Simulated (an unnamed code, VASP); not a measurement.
# One calculation of Ti, two programs

```
CELL_PARAMETERS angstrom
2.90044 0.00000 0.00000
-1.45022 2.51185 0.00000
0.00000 0.00000 4.68281
ATOMIC_POSITIONS crystal
Ti 0.33333 0.66667 0.25000
Ti 0.66667 0.33333 0.75000
```

Change from the starting cell: strain along c alone, the other axes held, atoms relaxed: +2.0 %.

Alike in both runs: task single point; functional PBEsol; k mesh 24 × 24 × 12; occupations gaussian, width 0.1 eV; no spin polarisation.

|  | VASP | unnamed code |
| --- | --- | --- |
| version | VASP 6.6.1 | unnamed code |
| potentials or method | VASP PAW PBE potentials, release 64 (Ti_sv) | scalar-relativistic, plane waves, PAW |
| plane-wave cutoff (eV) | 520 | 420 |
| valence electrons in the cell | 24 | 24 |

The unnamed code gave:

* gap on the k mesh at the Fermi level (eV): none
* pressure (GPa): -2.3
* traceless stress, the component that is largest in VASP (GPa): -1.54

Task: Which values does VASP return?

Result: gap on the k mesh at the Fermi level (eV): none; pressure (GPa): -2.7; traceless stress, the component that is largest in VASP (GPa): -1.53.

VASP's potentials were made for PBE, not for PBEsol. A gap of «none» marks a metal or a gap that the smearing closes. With one functional, cell and mesh, what is left measures potentials, basis and numerics.

Cost of the runs:

- unnamed code: 6.7 s of wall time on 1 thread of an Intel Xeon 6975P-C (Granite Rapids), started by `dft run input.yaml --threads 1 --pin off --max-ram 2560MiB --backend cpu --events-out ev --progress --plain --runs-dir out`.

Each run was timed once on a shared host, so it is rough. A time includes anything else that the run computed. The unnamed code was a development build.
